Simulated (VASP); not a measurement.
Input of a VASP 6.6.1 run:

Contents of INCAR:

```
SYSTEM = SnS2
PREC = Accurate
ENCUT = 400
EDIFF = 1E-6
ISMEAR = -1
SIGMA = 0.02
LREAL = .FALSE.
LASPH = .TRUE.
NELM = 120
ALGO = Normal
ISIF = 2
LWAVE = .FALSE.
LCHARG = .FALSE.
GGA = PS
NBANDS = 20
GGA_COMPAT = .FALSE.
NELMDL = -8
```

File KPOINTS:

```
Automatic mesh
0
G
  10 10 1
  0 0 0
```

File POSCAR:

```
SnS2
1.0
    3.6390000000      0.0000000000      0.0000000000
   -1.8195000000      3.1514664444      0.0000000000
    0.0000000000      0.0000000000     17.9340000000
Sn S
1 2
Direct
    0.0000000000      0.0000000000      0.5000000000
    0.6666666700      0.3333333300      0.4182000700
    0.3333333300      0.6666666700      0.5812423299
```

Potentials or basis: VASP PAW PBE potentials, release 64 (Sn_d, S).

Run with:

```bash
$ cat potpaw_PBE.64/Sn_d/POTCAR potpaw_PBE.64/S/POTCAR > POTCAR
$ mpirun -np 1 vasp_std > vasp.out
```

What does it give for the band gap on the k mesh?

1.58 eV (least direct gap 1.84 eV).

Predict the largest force.

0.216 eV/Å.

Forces on the atoms (eV/Å):
```
Sn   0.000  0.000 -0.098
S    0.000  0.000 -0.118
S    0.000  0.000  0.216
```

Caveat: there is no dipole correction, which matters where the two faces differ; the PAW data sets were made with another functional, which shifts forces and pressure a little; spin-orbit coupling is left out, which moves the levels of the heavy elements.

The PBEsol single point behind this (3 atoms in its input) needed 34 s on one MPI rank of Intel Xeon 8481C. The host was shared, so the time is rough.
